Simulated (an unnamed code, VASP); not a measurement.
**Two plane-wave programs on CaS**

The input INCAR:

```
SYSTEM = CaS
ALGO = Normal
EDIFF = 1E-7
EDIFFG = -0.002
ENCUT = 500
GGA = PE
GGA_COMPAT = .FALSE.
IBRION = 2
ISIF = 3
ISMEAR = 0
LASPH = .TRUE.
LCHARG = .FALSE.
LREAL = .FALSE.
LWAVE = .FALSE.
NELM = 120
NELMIN = 4
NSW = 100
PREC = Accurate
SIGMA = 0.02
```

Contents of KPOINTS:

```
k-points
0
G
  8 8 8
  0 0 0
```

The input POSCAR:

```
CaS
1.0
    0.0000000000      2.8523742900      2.8523742900
    2.8523742900      0.0000000000      2.8523742900
    2.8523742900      2.8523742900      0.0000000000
Ca S
1 1
Direct
    0.0000000000      0.0000000000      0.0000000000
    0.5000000000      0.5000000000      0.5000000000
```

Input for the unnamed code:

```yaml
crystal:
  lattice:
    - [0.0, 2.85237429, 2.85237429]
    - [2.85237429, 0.0, 2.85237429]
    - [2.85237429, 2.85237429, 0.0]
  atoms:
    - { symbol: Ca, position: [0.0, 0.0, 0.0] }
    - { symbol: S, position: [0.5, 0.5, 0.5] }
basis:
  ecutwfc: 420
kpoints:
  mp_grid: { grid: [8, 8, 8] }
hamiltonian:
  xc: pbe
  pseudopotentials: { kind: paw }
scf:
  occupations: { method: gaussian, width: 0.02 }
output:
  forces: true
  stress: true
  eigenvalues: true
relax:
  adjacent_minimum: "off"
  f_tol: 0.002
  max_steps: 80
  cell: { stress_tol: 0.02 }
```

Alike in both runs: task relaxation of cell and atoms; functional PBE; k mesh 8 × 8 × 8; occupations gaussian, width 0.02 eV; no spin polarisation.

|  | VASP | unnamed code |
| --- | --- | --- |
| version | VASP 6.6.1 | unnamed code |
| potentials or method | VASP PAW PBE potentials, release 64 (Ca_sv, S) | scalar-relativistic, plane waves, PAW |
| plane-wave cutoff (eV) | 500 | 420 |
| valence electrons in the cell | 16 | 16 |

The unnamed code gave:

```
gap on the k mesh at the Fermi level, each at its own relaxed structure (eV)  : 2.38
relaxed volume (Å³/atom)                                                      : 23.29
relaxed length of the cell vector where the two differ most in proportion (Å) : 4.039
```

What did VASP give for the same quantities?

gap on the k mesh at the Fermi level, each at its own relaxed structure (eV): 2.38; relaxed volume (Å³/atom): 23.35; relaxed length of the cell vector where the two differ most in proportion (Å): 4.042.

Cost of the runs:

- unnamed code: 0.92 s of wall time on 4 threads of an Intel Xeon 6975P-C (Granite Rapids), started by `dft run input.yaml --threads 4 --pin off --max-ram 10240MiB --backend cpu --events-out ev --progress --plain --runs-dir out`.

Each time is that of a single run on a host shared with other jobs, which can slow it. The unnamed code's time covers its whole relaxation, of 4 steps. The unnamed code was a development build.
